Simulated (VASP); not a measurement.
# Sr3Ta2O (P-6m2) in VASP: single point with PBE

Aim: the single point of Sr3Ta2O with PBE.

All numbers are computed with VASP 6.6.1; they aren't measurements. Logs are shortened: lines on timing, memory, paths and dates and some standing lists are left out, and cuts for length are marked.

## Step 1: The cell of the first run

The structure is hexagonal, space group P-6m2 (No. 187). Conventional cell: a = 5.617 Å, b = 5.617 Å, c = 5.910 Å, α = 90.00°, β = 90.00°, γ = 120.00°. Sr (site symmetry -6m2) has 2 O at 2.96 Å and 3 Sr at 3.24 Å and 6 Ta at 3.46 Å within 3.9 Å. Within 3.9 Å of Sr (site symmetry -6m2) lie 2 Sr at 2.96 Å and 3 O at 3.24 Å and 6 Ta at 3.69 Å. Sr (site symmetry -6m2) has 5 Sr at 2.96 to 3.24 Å and 6 Ta at 3.46 Å within 3.9 Å. Ta (site symmetry 3m) has 1 Ta at 2.39 Å within 3.2 Å. O (site symmetry -6m2) has 5 Sr at 2.96 to 3.24 Å and 6 Ta at 3.69 Å within 3.9 Å.

The cell was generated, and may not be a known phase.

## Step 2: Single point, PBE, collinear spin

INCAR reads:

```
SYSTEM = Sr3Ta2O
PREC = Accurate
ENCUT = 520
EDIFF = 1E-6
ISMEAR = 0
SIGMA = 0.1
LREAL = .False.
LASPH = .True.
NELM = 150
ALGO = Normal
ISIF = 2
LWAVE = .False.
LCHARG = .False.
ISPIN = 2
MAGMOM = 0 0 0 0.24 0.24 0
LORBIT = 11
LMAXMIX = 4
GGA = PE
NBANDS = 42
```

KPOINTS reads:

```
regular mesh
0
Gamma
  6 6 4
  0 0 0
```

POSCAR reads:

```
Sr3Ta2O
1.0
    5.6167246549      0.0000000000      0.0000000000
   -2.8083623275      4.8642262372      0.0000000000
    0.0000000000      0.0000000000      5.9102534280
Sr Ta O
3 2 1
Direct
    0.0000000000      0.0000000000      0.5000000000
    0.3333333333      0.6666666667      0.0000000000
    0.3333333333      0.6666666667      0.5000000000
    0.6666666667      0.3333333333      0.2975331962
    0.6666666667      0.3333333333      0.7024668038
    0.0000000000      0.0000000000      0.0000000000
```

Potentials or basis: VASP PAW PBE potentials, release 64 (Sr_sv, Ta_pv, O).

Started as:

```bash
cat potpaw_PBE.64/Sr_sv/POTCAR potpaw_PBE.64/Ta_pv/POTCAR potpaw_PBE.64/O/POTCAR > POTCAR
mpirun -np 1 vasp_std > vasp.out
```

OUTCAR:

```text
SYSTEM = Sr3Ta2O
   PREC = Accurate
   ENCUT = 520
   EDIFF = 1E-6
   ISMEAR = 0
   LREAL = .False.
   LASPH = .True.
   NELM = 150
   ISIF = 2
   ISPIN = 2
   LORBIT = 11
   GGA = PE

 ion  position               nearest neighbor table
   1  0.000  0.000  0.500-   6 2.96   6 2.96   3 3.24   3 3.24   3 3.24   5 3.46   4 3.46   5 3.46
                             4 3.46   5 3.46   4 3.46   2 4.39   2 4.39   2 4.39   2 4.39   2 4.39
   2  0.333  0.667  0.000-   3 2.96   3 2.96   6 3.24   6 3.24   6 3.24   4 3.69   5 3.69   4 3.69
                             5 3.69   5 3.69   4 3.69   1 4.39   1 4.39   1 4.39   1 4.39   1 4.39
   3  0.333  0.667  0.500-   2 2.96   2 2.96   1 3.24   1 3.24   1 3.24   4 3.46   5 3.46   4 3.46
                             5 3.46   4 3.46   5 3.46
   4  0.667  0.333  0.298-   5 2.39   3 3.46   3 3.46   1 3.46   1 3.46   1 3.46   3 3.46   5 3.52
                             2 3.69   2 3.69   2 3.69
   5  0.667  0.333  0.702-   4 2.39   3 3.46   3 3.46   1 3.46   1 3.46   1 3.46   3 3.46   4 3.52
                             2 3.69   2 3.69   2 3.69
   6  0.000  0.000  0.000-   1 2.96   1 2.96   2 3.24   2 3.24   2 3.24

  LATTYP: Found a hexagonal cell.
 ALAT       =     5.6167246549
 C/A-ratio  =     1.0522597761

  Lattice vectors:

 A1 = (   5.6167246549,   0.0000000000,   0.0000000000)
 A2 = (  -2.8083623275,   4.8642262372,   0.0000000000)
 A3 = (   0.0000000000,   0.0000000000,   5.9102534280)

Analysis of symmetry for initial positions (statically):
=====================================================================
 Subroutine PRICEL returns:
 Original cell was already a primitive cell.

 Routine SETGRP: Setting up the symmetry group for a
 hexagonal supercell.

 Subroutine GETGRP returns: Found 12 space group operations
 (whereof 12 operations were pure point group operations)
 out of a pool of 24 trial point group operations.

The static configuration has the point symmetry D_3h.

Analysis of symmetry for dynamics (positions and initial velocities):
=====================================================================
 Subroutine PRICEL returns:
 Original cell was already a primitive cell.

 Routine SETGRP: Setting up the symmetry group for a
 hexagonal supercell.

 Subroutine GETGRP returns: Found 12 space group operations
 (whereof 12 operations were pure point group operations)
 out of a pool of 24 trial point group operations.

The dynamic configuration has the point symmetry D_3h.

Analysis of structural, dynamic, and magnetic symmetry:
=====================================================================
 Subroutine PRICEL returns:
 Original cell was already a primitive cell.

 Routine SETGRP: Setting up the symmetry group for a
 hexagonal supercell.

 Subroutine GETGRP returns: Found 12 space group operations
 (whereof 12 operations were pure point group operations)
 out of a pool of 24 trial point group operations.

The overall configuration has the point symmetry D_3h.

 Subroutine INISYM returns: Found 12 space group operations
 (whereof 12 operations are pure point group operations),
 and found     1 'primitive' translations

----------------------------------------------------------------------------------------

                                     Primitive cell

  volume of cell :     161.4741

  direct lattice vectors                    reciprocal lattice vectors
     5.616724655  0.000000000  0.000000000     0.178039705  0.102791272  0.000000000
    -2.808362327  4.864226237  0.000000000     0.000000000  0.205582543  0.000000000
     0.000000000  0.000000000  5.910253428     0.000000000  0.000000000  0.169197482

  length of vectors
     5.616724655  5.616724655  5.910253428     0.205582543  0.205582543  0.169197482

  position of ions in fractional coordinates (direct lattice)
     0.000000000  0.000000000  0.500000000
     0.333333333  0.666666667  0.000000000
     0.333333333  0.666666667  0.500000000
     0.666666667  0.333333333  0.297533196
     0.666666667  0.333333333  0.702466804
     0.000000000  0.000000000  0.000000000

  ion indices of the primitive-cell ions
   primitive index   ion index
                 1           1
                 2           2
                 3           3
[... 51 lines left out ...]
  0.333333  0.166667  0.500000     12.000000
  0.333333  0.333333  0.500000      2.000000
   k-points           NKPTS =     21   k-points in BZ     NKDIM =     21   number of bands    NBANDS=     42
   number of dos      NEDOS =    301   number of ions     NIONS =      6
   total plane-waves  NPLWV =  84672
   dimension x,y,z NGX =    42 NGY =   42 NGZ =   48
   dimension x,y,z NGXF=    84 NGYF=   84 NGZF=   96
   ions per type =               3   2   1
   NGX,Y,Z   is equivalent  to a cutoff of  12.43, 12.43, 13.50 a.u.
   NGXF,Y,Z  is equivalent  to a cutoff of  24.86, 24.86, 27.00 a.u.
 SYSTEM =  Sr3Ta2O
   PREC   = accura    normal or accurate (medium, high low for compatibility)
   ISTART =      0    job   : 0-new  1-cont  2-samecut
   ICHARG =      2    charge: 1-file 2-atom 10-const
   ISPIN  =      2    spin polarized calculation?
   LNONCOLLINEAR =      F non collinear calculations
   LSORBIT =      F    spin-orbit coupling
   LASPH  =      T    aspherical Exc in radial PAW
   ENCUT  =  520.0 eV  38.22 Ry    6.18 a.u.  10.44 10.44 10.99*2*pi/ulx,y,z
   NELM   =    150;   NELMIN=  2; NELMDL= -5     # of ELM steps
   EDIFF  = 0.1E-05   stopping-criterion for ELM
   LREAL  =      F    real-space projection
   EDIFFG = 0.1E-04   stopping-criterion for IOM
   NSW    =      0    number of steps for IOM
   IBRION =     -1    ionic relax: 0-MD 1-quasi-New 2-CG
   NFREE  =      0    steps in history (QN), initial steepest desc. (CG)
   ISIF   =      2    stress and relaxation
   ISYM   =      2    0-nonsym 1-usesym 2-fastsym
   POTIM  = 0.5000    time-step for ionic-motion
   TEBEG  =    0.0;   TEEND  =   0.0 temperature during run
   PSTRESS=    0.0 pullay stress
   NELECT =      58.0000    total number of electrons
   NUPDOWN=      -1.0000    fix difference up-down
   EMIN   =  10.00;   EMAX   =-10.00  energy-range for DOS
   EFERMI =   0.00;   METHOD = LEGACY
   ISMEAR =     0;   SIGMA  =   0.10  broadening in eV -4-tet -1-fermi 0-gaus
   EFERMI_NEDOS =   21; number of points for ismear=-14 and -15
   IALGO  =     38    algorithm
   IMIX   =      4    mixing-type and parameters
     AMIX     =   0.40;   BMIX     =  1.00
     AMIX_MAG =   1.60;   BMIX_MAG =  1.00
  volume/ion in A,a.u.               =      26.91       181.61
  Fermi-wavevector in a.u.,A,eV,Ry     =   1.163724  2.199119 18.425724  1.354253
  Thomas-Fermi vector in A             =   2.300270
   LORBIT       =     11    0 simple, 1 ext, 2 COOP (PROOUT), +10 PAW based schemes
   GGA     = PE    functional components
   LHFCALC =     F    Hartree Fock is set to
   AEXX    =    0.0000 exact exchange contribution
   IVDW    =     0    specifies the selected vdW correction
   LEPSILON=     F    determine dielectric tensor
   LRPA    =     F    only Hartree local field effects (RPA)
 spin polarized calculation
 Gauss-broadening in eV      SIGMA  =   0.10
  energy-cutoff  :      520.00
  volume of cell :      161.47
 maximum number of plane-waves:      4414
 NGX is ok and might be reduce to    42

 number of electron      58.0000005 magnetization       0.3570435

 Free energy of the ion-electron system (eV)
  ---------------------------------------------------
  ext. energy  EPLUGINS =         0.00000000
  ---------------------------------------------------
  free energy    TOTEN  =       -28.44425617 eV

  energy without entropy =      -28.41403113  energy(sigma->0) =      -28.42914365

 E-fermi :   2.8564     XC(G=0):  -9.5587

 val. band max:        2.8520051693   @ k =   0.3333  -0.0000   0.0000
 cond. band min:       2.8604780366   @ k =   0.1667  -0.0000   0.2500
 fundamental gap:      0.0084728673
 Fermi energy:         2.8563736212

 spin component 1

 k-point     1 :       0.0000    0.0000    0.0000
  band No.  band energies     occupation
      1     -33.1002      1.00000
      2     -32.4244      1.00000
      3     -32.0335      1.00000
      4     -31.9481      1.00000
      5     -31.4177      1.00000
      6     -31.4177      1.00000
[... 913 lines left out ...]
     40       6.6734      0.00000
     41       6.9522      0.00000
 Fermi energy:         2.8563736212

 spin component 2

 k-point     1 :       0.0000    0.0000    0.0000
  band No.  band energies     occupation
      1     -33.0987      1.00000
      2     -32.4222      1.00000
      3     -31.9651      1.00000
      4     -31.8817      1.00000
      5     -31.3435      1.00000
      6     -31.3435      1.00000
[... 913 lines left out ...]
     40       6.7146      0.00000
     41       6.9578      0.00000
 [bands above 41 left out]

------------------------ aborting loop because EDIFF is reached ----------------------------------------

  FORCE on cell =-STRESS in cart. coord.  units (eV):
  Direction    XX          YY          ZZ          XY          YZ          ZX
  --------------------------------------------------------------------------------------
  -------------------------------------------------------------------------------------
  Total        0.1089280      0.1089280      0.1286275     -0.0000000      0.0000000     -0.0000000
  in kB        1.0808045      1.0808045      1.2762667     -0.0000000      0.0000000     -0.0000000
  external PRESSURE =       1.1459586 kB  Pullay stress =       0.0000000 kB

 VOLUME and BASIS-vectors are now :
 -----------------------------------------------------------------------------
  energy-cutoff  :      520.00
  volume of cell :      161.47
      direct lattice vectors                 reciprocal lattice vectors
     5.616724655  0.000000000  0.000000000     0.178039705  0.102791272  0.000000000
    -2.808362327  4.864226237  0.000000000     0.000000000  0.205582543  0.000000000
     0.000000000  0.000000000  5.910253428     0.000000000  0.000000000  0.169197482

 POSITION                                       TOTAL-FORCE (eV/Angst)
 -----------------------------------------------------------------------------------
      0.00000      0.00000      2.95513         0.000000     -0.000000      0.000000
     -0.00000      3.24282      0.00000         0.000000     -0.000000      0.000000
     -0.00000      3.24282      2.95513        -0.000000      0.000000      0.000000
      2.80836      1.62141      1.75850        -0.000000      0.000000     -0.043937
      2.80836      1.62141      4.15176        -0.000000     -0.000000      0.043937
      0.00000      0.00000      0.00000         0.000000     -0.000000      0.000000
 -----------------------------------------------------------------------------------
    total drift:                                0.000000     -0.000000      0.000000

  FREE ENERGIE OF THE ION-ELECTRON SYSTEM (eV)
  ---------------------------------------------------
  free  energy   TOTEN  =       -28.4442561698 eV

  energy  without entropy=      -28.4140311344  energy(sigma->0) =      -28.42914365

 total charge

# of ion       s       p       d       tot
------------------------------------------
    1        2.043   5.748   0.282   8.073
    2        2.034   5.725   0.286   8.045
    3        2.077   5.729   0.414   8.220
    4        0.417   6.005   2.452   8.873
    5        0.417   6.005   2.452   8.873
    6        1.587   3.158   0.000   4.745
--------------------------------------------------
tot          8.575  32.369   5.887  46.830

 magnetization (x)

# of ion       s       p       d       tot
------------------------------------------
    1       -0.001   0.000  -0.003  -0.003
    2       -0.000   0.001   0.002   0.002
    3       -0.001   0.002   0.000   0.002
    4        0.008   0.005   0.143   0.156
    5        0.008   0.005   0.143   0.156
    6       -0.000  -0.001   0.000  -0.002
--------------------------------------------------
tot          0.013   0.013   0.285   0.311
```

Wall time 6 min (1 thread of AMD EPYC 7R13 (Zen 3), shared host); peak memory 0.44 GiB.

Results:

* Free energy: -28.4443 eV
* Pressure: 0.1 GPa
* Largest force: 0.044 eV/Å
* Net moment: 0.36 μB per cell
* Site moments: Sr -0.00, +0.00 (each value once); Ta +0.16; O -0.00 μB
* Valence electrons inside the program's atomic spheres: Sr 8.07, 8.04, 8.22; Ta 8.87; O 4.75

Forces on the atoms (eV/Å):
```
Sr   0.000  0.000  0.000
Sr   0.000  0.000  0.000
Sr   0.000  0.000  0.000
Ta   0.000  0.000 -0.044
Ta   0.000  0.000  0.044
O    0.000  0.000  0.000
```

Levels at points of the mesh, in eV from the Fermi level:
Spin up:
```tsv
k point	band 27	band 28	band 29	band 30	band 31	band 32
(0.00, 0.00, 0.00)	-0.59	-0.59	0.11	0.11	0.34	0.50
(0.50, 0.00, 0.00)	-0.99	-0.99	-0.43	-0.14	-0.12	1.29
(0.00, 0.00, 0.50)	-0.20	-0.20	-0.09	0.11	0.11	1.16
(0.50, 0.00, 0.50)	-0.78	-0.09	-0.07	0.32	0.54	0.67
```
Spin down:
```csv
k point,band 27,band 28,band 29,band 30,band 31,band 32
"(0.00, 0.00, 0.00)",-0.54,-0.54,0.18,0.18,0.40,0.50
"(0.50, 0.00, 0.00)",-0.95,-0.85,-0.40,-0.11,-0.05,1.37
"(0.00, 0.00, 0.50)",-0.14,-0.14,0.16,0.16,0.24,1.22
"(0.50, 0.00, 0.50)",-0.73,-0.02,0.27,0.35,0.59,0.70
```

Caveat: a moment this small can come from the mesh or the smearing; spin-orbit coupling is left out, which moves the levels of the heavy elements.
